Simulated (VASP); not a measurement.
A run of VASP 6.6.1 is set up as follows.

INCAR

```
SYSTEM = Cs
PREC     = Accurate       ! precision mode
ENCUT    = 520            ! plane-wave cutoff, eV
EDIFF    = 1E-6           ! SCF threshold, eV
ISMEAR   = -1             ! smearing method
SIGMA    = 0.1            ! smearing width, eV
LREAL    = .False.        ! projectors in reciprocal space
LASPH    = .True.         ! aspherical terms in the spheres
NELM     = 80             ! most SCF steps
ALGO     = Normal         ! electronic algorithm
ISIF     = 2              ! what is computed and relaxed
LWAVE    = .False.        ! write WAVECAR
LCHARG   = .False.        ! write CHGCAR
GGA      = B5             ! functional
ALDAX    = 1.0          
AGGAX    = 1.0          
AGGAC    = 1.0          
ALDAC    = 0.0          
NBANDS   = 46             ! bands
```

File KPOINTS:

```
regular mesh
0
Gamma
  4 4 4
  0 0 0
```

The input POSCAR:

```
Cs
1.0
   10.0460601760      0.0000000000      0.0000000000
    0.0000000000     10.0460601760      0.0000000000
    0.0000000000      0.0000000000     10.0460601760
Cs
8
Direct
    1.0000000000      1.0000000000      1.0000000000
    0.5000000000      0.5000000000      0.5000000000
    0.2500000000      0.0000000000      0.5000000000
    0.7500000000      1.0000000000      0.5000000000
    0.5000000000      0.2500000000      0.0000000000
    0.5000000000      0.7500000000      0.0000000000
    1.0000000000      0.5000000000      0.2500000000
    1.0000000000      0.5000000000      0.7500000000
```

Potentials or basis: VASP PAW PBE potentials, release 64 (Cs_sv).

The run is started by

```sh
$ cat potpaw_PBE.64/Cs_sv/POTCAR > POTCAR
$ mpirun -np 1 vasp_std > vasp.out
```

**Question.** Predict the band gap on the k mesh.

**Answer.** Zero (bands 36 and 37 overlap by 0.31 eV).

**Question.** Predict the pressure.

**Answer.** 0.0 GPa.

Caveat: the PAW data sets were made with another functional, which shifts forces and pressure a little; spin-orbit coupling is left out, which moves the levels of the heavy elements.

Timing: the BLYP single point behind this (8 atoms in its input) took 13 min on one MPI rank of Intel Xeon Platinum 8259CL (Skylake/Cascade Lake). The host was shared, so the time is rough.
